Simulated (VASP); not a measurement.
# Ge (Fd-3m) in VASP: single point with PBE

Aim: the single point of Ge with PBE.

All numbers are computed with VASP 6.6.1; they aren't measurements. Logs are shortened: lines on timing, memory, paths and dates and some standing lists are left out, and cuts for length are marked.

### 1 The cell of the first run

Symmetry: Fd-3m, No. 227, cubic system. The conventional cell has a = 5.749 Å, b = 5.749 Å, c = 5.749 Å, α = 90.00°, β = 90.00°, γ = 90.00°. Ge (site symmetry -43m) has 4 Ge at 2.49 Å within 3.3 Å.

### 2 Single point, PBE

The input, INCAR:

```
SYSTEM = Ge
ALGO = Normal
EDIFF = 1E-6
ENCUT = 500
GGA = PE
GGA_COMPAT = .FALSE.
ISIF = 2
ISMEAR = -1
LASPH = .TRUE.
LCHARG = .FALSE.
LREAL = .FALSE.
LWAVE = .FALSE.
NBANDS = 21
NELM = 120
PREC = Accurate
SIGMA = 0.05
```

The input, KPOINTS:

```
k-points
0
G
  9 9 9
  0 0 0
```

The input, POSCAR:

```
Ge
1.0
    0.0000000000      2.8744485395      2.8744485395
    2.8744485395      0.0000000000      2.8744485395
    2.8744485395      2.8744485395      0.0000000000
Ge
2
Direct
   -0.1250000000     -0.1250000000     -0.1250000000
    0.1250000000      0.1250000000      0.1250000000
```

Potentials or basis: VASP PAW PBE potentials, release 64 (Ge_d).

Started as:

```
> cat potpaw_PBE.64/Ge_d/POTCAR > POTCAR
> mpirun -np 1 vasp_std > vasp.out
```

OUTCAR:

```text
SYSTEM = Ge
   EDIFF = 1E-6
   ENCUT = 500
   GGA = PE
   ISIF = 2
   ISMEAR = -1
   LASPH = .TRUE.
   LREAL = .FALSE.
   NELM = 120
   PREC = Accurate

 ion  position               nearest neighbor table
   1  0.875  0.875  0.875-   2 2.49   2 2.49   2 2.49   2 2.49
   2  0.125  0.125  0.125-   1 2.49   1 2.49   1 2.49   1 2.49

  LATTYP: Found a face centered cubic cell.
 ALAT       =     5.7488970790

  Lattice vectors:

 A1 = (   0.0000000000,   2.8744485395,   2.8744485395)
 A2 = (   2.8744485395,   0.0000000000,   2.8744485395)
 A3 = (   2.8744485395,   2.8744485395,   0.0000000000)

Analysis of symmetry for initial positions (statically):
=====================================================================
 Subroutine PRICEL returns:
 Original cell was already a primitive cell.

 Routine SETGRP: Setting up the symmetry group for a
 face centered cubic supercell.

 Subroutine GETGRP returns: Found 48 space group operations
 (whereof 12 operations were pure point group operations)
 out of a pool of 48 trial point group operations.

The static configuration has the point symmetry D_3d.
 The point group associated with its full space group is O_h .

Analysis of symmetry for dynamics (positions and initial velocities):
=====================================================================
 Subroutine PRICEL returns:
 Original cell was already a primitive cell.

 Routine SETGRP: Setting up the symmetry group for a
 face centered cubic supercell.

 Subroutine GETGRP returns: Found 48 space group operations
 (whereof 12 operations were pure point group operations)
 out of a pool of 48 trial point group operations.

The dynamic configuration has the point symmetry D_3d.
 The point group associated with its full space group is O_h .

 Subroutine INISYM returns: Found 48 space group operations
 (whereof 12 operations are pure point group operations),
 and found     1 'primitive' translations

----------------------------------------------------------------------------------------

                                     Primitive cell

  volume of cell :      47.5000

  direct lattice vectors                    reciprocal lattice vectors
     0.000000000  2.874448539  2.874448539    -0.173946409  0.173946409  0.173946409
     2.874448539  0.000000000  2.874448539     0.173946409 -0.173946409  0.173946409
     2.874448539  2.874448539  0.000000000     0.173946409  0.173946409 -0.173946409

  length of vectors
     4.065084109  4.065084109  4.065084109     0.301284017  0.301284017  0.301284017

  position of ions in fractional coordinates (direct lattice)
     0.875000000  0.875000000  0.875000000
     0.125000000  0.125000000  0.125000000

  ion indices of the primitive-cell ions
   primitive index   ion index
                 1           1
                 2           2

----------------------------------------------------------------------------------------

 KPOINTS: k-points

Automatic generation of k-mesh.
 Grid dimensions read from file:
 generate k-points for:    9    9    9

 Generating k-lattice:

  Cartesian coordinates                     Fractional coordinates (reciprocal lattice)
    -0.019327379  0.019327379  0.019327379     0.111111111  0.000000000  0.000000000
     0.019327379 -0.019327379  0.019327379     0.000000000  0.111111111  0.000000000
     0.019327379  0.019327379 -0.019327379     0.000000000  0.000000000  0.111111111

  Length of vectors
     0.033476002  0.033476002  0.033476002

  Shift w.r.t. Gamma in fractional coordinates (k-lattice)
     0.000000000  0.000000000  0.000000000

 Subroutine IBZKPT returns following result:
 ===========================================

 Found     35 irreducible k-points:

 Following reciprocal coordinates:
            Coordinates               Weight
  0.000000  0.000000  0.000000      1.000000
  0.111111  0.000000  0.000000      8.000000
  0.222222  0.000000  0.000000      8.000000
  0.333333  0.000000  0.000000      8.000000
  0.444444  0.000000  0.000000      8.000000
  0.111111  0.111111  0.000000      6.000000
[... 16 lines left out ...]
 -0.333333  0.333333  0.000000     12.000000
  0.444444  0.444444  0.000000      6.000000
 [... further k-points ...]
   k-points           NKPTS =     35   k-points in BZ     NKDIM =     35   number of bands    NBANDS=     21
   number of dos      NEDOS =    301   number of ions     NIONS =      2
   total plane-waves  NPLWV =  27000
   dimension x,y,z NGX =    30 NGY =   30 NGZ =   30
   dimension x,y,z NGXF=    60 NGYF=   60 NGZF=   60
   ions per type =               2
   NGX,Y,Z   is equivalent  to a cutoff of  12.27, 12.27, 12.27 a.u.
   NGXF,Y,Z  is equivalent  to a cutoff of  24.54, 24.54, 24.54 a.u.
 SYSTEM =  Ge
   PREC   = accura    normal or accurate (medium, high low for compatibility)
   ISTART =      0    job   : 0-new  1-cont  2-samecut
   ICHARG =      2    charge: 1-file 2-atom 10-const
   ISPIN  =      1    spin polarized calculation?
   LNONCOLLINEAR =      F non collinear calculations
   LSORBIT =      F    spin-orbit coupling
   LASPH  =      T    aspherical Exc in radial PAW
   ENCUT  =  500.0 eV  36.75 Ry    6.06 a.u.   7.41  7.41  7.41*2*pi/ulx,y,z
   NELM   =    120;   NELMIN=  2; NELMDL= -5     # of ELM steps
   EDIFF  = 0.1E-05   stopping-criterion for ELM
   LREAL  =      F    real-space projection
   EDIFFG = 0.1E-04   stopping-criterion for IOM
   NSW    =      0    number of steps for IOM
   IBRION =     -1    ionic relax: 0-MD 1-quasi-New 2-CG
   NFREE  =      0    steps in history (QN), initial steepest desc. (CG)
   ISIF   =      2    stress and relaxation
   ISYM   =      2    0-nonsym 1-usesym 2-fastsym
   POTIM  = 0.5000    time-step for ionic-motion
   TEBEG  =    0.0;   TEEND  =   0.0 temperature during run
   PSTRESS=    0.0 pullay stress
   NELECT =      28.0000    total number of electrons
   NUPDOWN=      -1.0000    fix difference up-down
   EMIN   =  10.00;   EMAX   =-10.00  energy-range for DOS
   EFERMI =   0.00;   METHOD = LEGACY
   ISMEAR =    -1;   SIGMA  =   0.05  broadening in eV -4-tet -1-fermi 0-gaus
   EFERMI_NEDOS =   21; number of points for ismear=-14 and -15
   IALGO  =     38    algorithm
   IMIX   =      4    mixing-type and parameters
     AMIX     =   0.40;   BMIX     =  1.00
     AMIX_MAG =   1.60;   BMIX_MAG =  1.00
  volume/ion in A,a.u.               =      23.75       160.27
  Fermi-wavevector in a.u.,A,eV,Ry     =   1.372660  2.593951 25.636035  1.884195
  Thomas-Fermi vector in A             =   2.498247
   LORBIT       =      0    0 simple, 1 ext, 2 COOP (PROOUT), +10 PAW based schemes
   GGA     = PE    functional components
   LHFCALC =     F    Hartree Fock is set to
   AEXX    =    0.0000 exact exchange contribution
   IVDW    =     0    specifies the selected vdW correction
   LEPSILON=     F    determine dielectric tensor
   LRPA    =     F    only Hartree local field effects (RPA)
 non-spin polarized calculation
  energy-cutoff  :      500.00
  volume of cell :       47.50
 maximum number of plane-waves:      1243
 NGX is ok and might be reduce to    30

 number of electron      28.0000006 magnetization

 Free energy of the ion-electron system (eV)
  ---------------------------------------------------
  ext. energy  EPLUGINS =         0.00000000
  ---------------------------------------------------
  free energy    TOTEN  =        -9.03086393 eV

  energy without entropy =       -9.02996270  energy(sigma->0) =       -9.03041331

 E-fermi :   4.5119     XC(G=0):  -9.6987

 val. band max:        4.2794110024   @ k =   0.1111   0.0000   0.0000
 cond. band min:       4.5374021925   @ k =   0.0000   0.0000   0.0000
 fundamental gap:      0.2579911901
 Fermi energy:         4.5119096757

 k-point     1 :       0.0000    0.0000    0.0000
  band No.  band energies     occupation
      1     -20.2156      2.00000
      2     -20.2156      2.00000
      3     -20.2156      2.00000
      4     -20.1830      2.00000
      5     -20.1830      2.00000
      6     -19.9970      2.00000
[... 13 lines left out ...]
     20      13.8925      0.00000
     21      13.8925      0.00000

 k-point     2 :       0.1111    0.0000    0.0000
  band No.  band energies     occupation
      1     -20.2215      2.00000
      2     -20.2215      2.00000
      3     -20.2138      2.00000
      4     -20.1748      2.00000
      5     -20.1748      2.00000
      6     -20.0068      2.00000
[... 13 lines left out ...]
     20      13.1414      0.00000
     21      13.1414      0.00000

 k-point     3 :       0.2222    0.0000    0.0000
  band No.  band energies     occupation
      1     -20.2299      2.00000
      2     -20.2299      2.00000
      3     -20.2092      2.00000
      4     -20.1611      2.00000
      5     -20.1611      2.00000
      6     -20.0185      2.00000
[... 13 lines left out ...]
     20      12.7359      0.00000
     21      12.7359      0.00000

 k-point     4 :       0.3333    0.0000    0.0000
  band No.  band energies     occupation
      1     -20.2351      2.00000
      2     -20.2351      2.00000
      3     -20.2038      2.00000
      4     -20.1510      2.00000
      5     -20.1510      2.00000
      6     -20.0260      2.00000
[... 13 lines left out ...]
     20      13.3939      0.00000
     21      13.3939      0.00000

 k-point     5 :       0.4444    0.0000    0.0000
  band No.  band energies     occupation
      1     -20.2371      2.00000
      2     -20.2371      2.00000
      3     -20.2001      2.00000
      4     -20.1465      2.00000
      5     -20.1465      2.00000
      6     -20.0288      2.00000
[... 13 lines left out ...]
     20      14.9202      0.00000
     21      14.9202      0.00000
[... 382 lines left out ...]
     20      15.8705      0.00000
     21      16.5627      0.00000

 k-point    22 :      -0.4444    0.3333    0.0000
  band No.  band energies     occupation
      1     -20.2584      2.00000
      2     -20.2458      2.00000
      3     -20.1718      2.00000
      4     -20.1180      2.00000
      5     -20.1027      2.00000
      6     -20.0788      2.00000
[... 13 lines left out ...]
     20      14.9296      0.00000
     21      16.9943      0.00000

 k-point    23 :      -0.3333    0.3333    0.0000
  band No.  band energies     occupation
      1     -20.2613      2.00000
      2     -20.2467      2.00000
      3     -20.1668      2.00000
      4     -20.1056      2.00000
      5     -20.1007      2.00000
      6     -20.0881      2.00000
[... 13 lines left out ...]
     20      13.3673      0.00000
     21      17.6857      0.00000

 k-point    24 :       0.4444    0.4444    0.0000
  band No.  band energies     occupation
      1     -20.2451      2.00000
      2     -20.2451      2.00000
      3     -20.1853      2.00000
      4     -20.1496      2.00000
      5     -20.1000      2.00000
      6     -20.0660      2.00000
[... 13 lines left out ...]
     20      16.4286      0.00000
     21      17.1774      0.00000

 [... further k-points ...]
[... 5 lines left out ...]
  --------------------------------------------------------------------------------------
  -------------------------------------------------------------------------------------
  Total        0.0726241      0.0726241      0.0726241     -0.0000000      0.0000000      0.0000000
  in kB        2.4496128      2.4496128      2.4496128     -0.0000000      0.0000000      0.0000000
  external PRESSURE =       2.4496128 kB  Pullay stress =       0.0000000 kB

 VOLUME and BASIS-vectors are now :
 -----------------------------------------------------------------------------
  energy-cutoff  :      500.00
  volume of cell :       47.50
      direct lattice vectors                 reciprocal lattice vectors
     0.000000000  2.874448539  2.874448539    -0.173946409  0.173946409  0.173946409
     2.874448539  0.000000000  2.874448539     0.173946409 -0.173946409  0.173946409
     2.874448539  2.874448539  0.000000000     0.173946409  0.173946409 -0.173946409

 POSITION                                       TOTAL-FORCE (eV/Angst)
 -----------------------------------------------------------------------------------
      5.03028      5.03028      5.03028         0.000000     -0.000000      0.000000
      0.71861      0.71861      0.71861        -0.000000      0.000000     -0.000000
 -----------------------------------------------------------------------------------
    total drift:                               -0.000000      0.000000      0.000000

  FREE ENERGIE OF THE ION-ELECTRON SYSTEM (eV)
  ---------------------------------------------------
  free  energy   TOTEN  =        -9.0308639288 eV

  energy  without entropy=       -9.0299626996  energy(sigma->0) =       -9.03041331
```

Run time: 78 s. Hardware: 1 thread of Intel Xeon 8481C, shared host; peak memory 0.17 GiB.

Results:

```
Free energy            : -9.0309 eV
Pressure               : 0.2 GPa
Band gap on the k mesh : zero (filled and empty bands touch)
```

Caveat: semilocal functionals underestimate gaps, and a narrow one can read as zero.

The gap in the log of VASP goes by the Fermi energy; the results here count the filled bands.